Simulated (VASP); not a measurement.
Al2Pt:

```
CELL_PARAMETERS angstrom
3.54692 0.00000 0.00000
-1.77346 3.07173 0.00000
0.00000 0.00000 5.15673
ATOMIC_POSITIONS crystal
Al 0.00000 0.00000 0.69146
Al 0.33333 0.66667 0.14049
Pt 0.00000 0.00000 0.25693
```

The cell was generated, and may not be a known phase.

```yaml
Program: VASP 6.6.1
Task: relaxation of cell and atoms
Functional: PBE
Potentials_or_basis: VASP PAW PBE potentials, release 64 (Al, Pt)
Cutoff: 500 eV
k_mesh: 6 × 6 × 4
Occupations: gaussian, width 0.2 eV
Spin: no spin polarisation
```

At the start: pressure 31.0 GPa; volume 18.73 Å³/atom.

Task: How do energy, volume and symmetry change on relaxing?

Result: Over 31 steps the energy falls by 740.7 meV/atom and the volume is 24.19 Å³/atom (+29.2 %); space group P3m1 (No. 156, to 0.1 Å) before and after.

The path:
| step | energy change (eV) | largest force (eV/Å) | pressure (GPa) | volume (Å³) |
| --- | --- | --- | --- | --- |
| 1 | 0.0000 | 4.0781 | 30.98 | 56.18 |
| 2 | -0.6942 | 0.8794 | -11.44 | 90.76 |
| 3 | -1.5900 | 0.9386 | -2.85 | 72.10 |
| 4 | -1.5914 | 0.9748 | -2.42 | 71.67 |
| 5 | -1.5916 | 1.0034 | -2.08 | 71.34 |
| 6 | -1.7944 | 1.2653 | -0.97 | 69.34 |
| 7 | -1.5881 | 0.7917 | 12.44 | 62.84 |
| 8 | -1.9029 | 1.5953 | 1.50 | 67.48 |
| 9 | -1.9247 | 1.7011 | 4.82 | 65.58 |
| 10 | -1.9338 | 1.6863 | 3.66 | 66.17 |
| 11 | -1.9990 | 0.8637 | 3.38 | 66.50 |
| 12 | -2.0042 | 0.5013 | 3.44 | 66.63 |
| 13 | -2.0349 | 0.4081 | 1.58 | 67.85 |
| 14 | -2.0452 | 0.3536 | -0.32 | 69.27 |
| 15 | -2.0454 | 0.3565 | -0.16 | 69.14 |
| 16 | -2.0496 | 0.3487 | -0.08 | 69.18 |
| 17 | -2.0608 | 0.3307 | 0.15 | 69.30 |
| 18 | -2.0757 | 0.5988 | 0.65 | 69.54 |
| 19 | -2.0716 | 1.4472 | 1.75 | 70.00 |
| 20 | -2.0800 | 0.8993 | 1.05 | 69.71 |
| 21 | -2.0825 | 0.9028 | 1.03 | 69.79 |
| 22 | -2.0902 | 0.9142 | 0.97 | 70.00 |
| 23 | -2.1050 | 0.9390 | 0.85 | 70.43 |
| 24 | -2.1309 | 0.9975 | 0.59 | 71.29 |
| 25 | -2.1513 | 1.1578 | 0.04 | 73.01 |
| 26 | -2.1722 | 0.8729 | -0.49 | 73.54 |
| 27 | -2.1926 | 0.2542 | -1.59 | 74.77 |
| 28 | -2.2084 | 0.1624 | -1.21 | 74.12 |
| 29 | -2.2214 | 0.0845 | -0.42 | 72.94 |
| 30 | -2.2216 | 0.0957 | -0.30 | 72.78 |
| 31 | -2.2222 | 0.0781 | -0.06 | 72.58 |

Final structure:
```
Al Pt
1.0
     4.19691    0.00000    0.00000
    -2.09845    3.63463    0.00000
     0.00000    0.00000    4.75803
Al Pt
2 1
Direct
  0.00000 0.00000 0.70101
  0.33333 0.66667 0.18648
  0.00000 0.00000 0.20138
```

Caveat: the volume moved by over 15 % at a fixed basis, so the end points are rough; the relaxation stopped at a loose force limit of 0.08 eV/Å, so its end isn't a converged minimum.

Time and hardware: the PBE cell relaxation behind this (3 atoms in its input) took 5.3 min of wall time on one MPI rank of Intel Xeon 8259CL. Command: `mpirun -np 1 vasp_std > vasp.out`. The host was shared with other jobs, which can slow a run.
